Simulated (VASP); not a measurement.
Here is a VASP 6.6.1 calculation.

File INCAR:

```
PREC = Accurate ; ENCUT = 600
EDIFF = 1E-6 ; ISMEAR = 0
SIGMA = 0.1 ; LREAL = F
LASPH = T ; NELM = 60
ALGO = Normal ; ISIF = 3
LWAVE = F ; LCHARG = F
GGA = PE ; IBRION = 2
NSW = 100 ; EDIFFG = -0.01
```

KPOINTS

```
Automatic mesh
0
Gamma
  12 12 8
```

POSCAR

```
NbAl2B3
1.0
    4.8192595442      0.0000000000      0.0000000000
   -2.4096297721      4.1736011927      0.0000000000
    0.0000000000      0.0000000000      4.3891368075
Al Nb B
2 1 3
Direct
    0.3333333333      0.6666666667      0.5000000000
    0.6666666667      0.3333333333      0.5000000000
    0.0000000000      0.0000000000      0.5000000000
    0.3333333333      0.6666666667      0.0000000000
    0.6666666667      0.3333333333      0.0000000000
    0.0000000000      0.0000000000      0.0000000000
```

Potentials or basis: VASP PAW PBE potentials, release 64 (Al, Nb_sv, B).

Command:

```bash
$ cat potpaw_PBE.64/Al/POTCAR potpaw_PBE.64/Nb_sv/POTCAR potpaw_PBE.64/B/POTCAR > POTCAR
$ mpirun -np 1 vasp_std > vasp.out
```

(1) Predict the space group after relaxing (to 0.1 Å).

(2) Estimate the relaxed cell.

(3) Estimate the band gap on the k mesh.

(4) Predict the relaxed volume.

Results:

(1) P6/mmm (No. 191).

(2) a = 4.778 Å, b = 4.778 Å, c = 4.418 Å, α = 90.00°, β = 90.00°, γ = 120.00°.

(3) zero (bands 14 and 15 overlap by 1.12 eV).

(4) 14.56 Å³/atom.

Run time: the PBE cell relaxation behind this (6 atoms in its input) took 20 min of wall time on one MPI rank of Intel Xeon 8259CL. The host was shared with other jobs.
